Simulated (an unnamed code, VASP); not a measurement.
# One calculation of WS2, two programs

Contents of INCAR:

```
PREC = Accurate
ENCUT = 520
EDIFF = 1E-7
ISMEAR = 0
SIGMA = 0.05
LREAL = False
LASPH = True
NELM = 100
ALGO = Normal
ISIF = 2
LWAVE = False
LCHARG = False
GGA = PS
IVDW = 12
NBANDS = 20
```

The input KPOINTS:

```
regular mesh
0
Gamma
  12 12 12
```

Contents of POSCAR:

```
WS2
1.0
    1.5790003843      0.9116362969      6.1633300000
   -1.5790003843      0.9116362969      6.1633300000
    0.0000000000     -1.8232725938      6.1633300000
W S
1 2
Direct
    0.0436482123      0.0436482123     -0.0386214388
    0.7503000000      0.7503000000      0.7503000000
    0.5810000000      0.5810000000      0.5810000000
```

Input for the unnamed code:

```yaml
crystal:
  lattice:
    - [1.5790003843, 0.9116362969, 6.16333]
    - [-1.5790003843, 0.9116362969, 6.16333]
    - [0.0, -1.8232725938, 6.16333]
  atoms:
    - { symbol: W, position: [0.0436482123, 0.0436482123, -0.0386214388] }
    - { symbol: S, position: [0.7503, 0.7503, 0.7503] }
    - { symbol: S, position: [0.581, 0.581, 0.581] }
basis:
  ecutwfc: 420
kpoints:
  mp_grid: { grid: [12, 12, 12] }
hamiltonian:
  xc: pbesol
  dispersion: d3bj
scf:
  occupations: { method: gaussian, width: 0.05 }
output:
  forces: true
  stress: true
  eigenvalues: true
```

Alike in both runs: task single point; functional PBEsol; dispersion D3(BJ); k mesh 12 × 12 × 12; occupations gaussian, width 0.05 eV; no spin polarisation.

|  | VASP | unnamed code |
| --- | --- | --- |
| version | VASP 6.6.1 | unnamed code |
| potentials or method | VASP PAW PBE potentials, release 64 (W_sv, S) | scalar-relativistic, plane waves, PAW |
| plane-wave cutoff (eV) | 520 | 420 |
| valence electrons in the cell | 26 | 26 |

The unnamed code gave:

- gap on the k mesh at the Fermi level (eV): none
- pressure (GPa): 6.9
- traceless stress, the component that is largest in VASP (GPa): 9.04
- rms of the force components (eV/Å): 4.152

Question: Estimate VASP's values.

Answer: gap on the k mesh at the Fermi level (eV): none; pressure (GPa): 7.0; traceless stress, the component that is largest in VASP (GPa): 9.01; rms of the force components (eV/Å): 4.180.

VASP's potentials were made for PBE, not for PBEsol. Atom by atom the forces differ by 0.031 eV/Å (rms over components). A gap of «none» marks a metal or a gap that the smearing closes.

Neither program's run includes spin-orbit coupling.

Run times:

|  | unnamed code | VASP |
| --- | --- | --- |
| wall time | 25 s | not given |
| run on | 1 thread | 1 core |
| processor | AMD EPYC 7R43 (Zen 3) | Intel Xeon 6975P-C (Granite Rapids) |
| launch command | `dft run input.yaml --threads 1 --pin off --max-ram 2560MiB --backend cpu --events-out ev --progress --plain --runs-dir out` | `mpirun -np 1 vasp_std > vasp.out` |

Each time is that of a single run on a host shared with other jobs, which can slow it. A time includes anything else that the run computed. The unnamed code was a development build. These times show the scale of the cost.
